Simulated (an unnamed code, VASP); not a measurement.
## One calculation of ScNb, two programs

INCAR

```
ALGO = Normal
EDIFF = 1E-6
ENCUT = 520
GGA = PE
ISIF = 2
ISMEAR = -1
LASPH = True
LCHARG = False
LREAL = False
LWAVE = False
NBANDS = 19
NELM = 80
PREC = Accurate
SIGMA = 0.05
```

The input KPOINTS:

```
k-points
0
Gamma
  10 10 5
```

POSCAR

```
ScNb
1.0
    3.1059864133      0.0000000000      0.0000000000
   -1.5529932067      2.6898631377      0.0000000000
    0.0000000000      0.0000000000      5.1389410491
Nb Sc
1 1
Direct
    0.3333333333      0.6666666667      0.5000000000
    0.0000000000      0.0000000000      0.0000000000
```

Contents of input.yaml:

```yaml
crystal:
  lattice:
    - [3.1059864133, 0.0, 0.0]
    - [-1.5529932067, 2.6898631377, 0.0]
    - [0.0, 0.0, 5.1389410491]
  atoms:
    - { symbol: Nb, position: [0.3333333333, 0.6666666667, 0.5] }
    - { symbol: Sc, position: [0.0, 0.0, 0.0] }
hamiltonian:
  xc: pbe
  pseudopotentials: { kind: paw }
kpoints:
  mp_grid: { grid: [10, 10, 5] }
scf:
  occupations: { method: fermi_dirac, width: 0.05 }
output:
  forces: true
  stress: true
  eigenvalues: true
```

Alike in both runs: task single point; functional PBE; k mesh 10 × 10 × 5; occupations fermi-dirac, width 0.05 eV; no spin polarisation.

|  | VASP | unnamed code |
| --- | --- | --- |
| version | VASP 6.6.1 | unnamed code |
| potentials or method | VASP PAW PBE potentials, release 64 (Nb_sv, Sc_sv) | unnamed-code PAW |
| plane-wave cutoff (eV) | 520 | 420 |
| valence electrons in the cell | 24 | 24 |

The unnamed code gave:

- gap on the k mesh at the Fermi level (eV): none
- pressure (GPa): -3.9
- traceless stress, the component that is largest in VASP (GPa): -0.47

What did VASP give for the same quantities?

gap on the k mesh at the Fermi level (eV): none; pressure (GPa): -3.9; traceless stress, the component that is largest in VASP (GPa): -0.43.

A gap of «none» marks a metal or a gap that the smearing closes. With one functional, cell and mesh, what is left measures potentials, basis and numerics.

Cost of the runs:

|  | VASP | unnamed code |
| --- | --- | --- |
| wall time | not given | 6 s |
| run on | 1 core | 2 threads |
| processor | Intel Xeon Platinum 8375C (Ice Lake) | AMD EPYC (Zen 3) |
| launch command | `mpirun -np 1 vasp_std > vasp.out` | `dft run input.yaml --threads 2 --pin off --max-ram 5120MiB --backend cpu --events-out ev --progress --plain --runs-dir out` |

Each run was timed once on a shared host, so it is rough. A run may also have computed things that aren't shown. The unnamed code was a development build. These times show the scale of the cost.
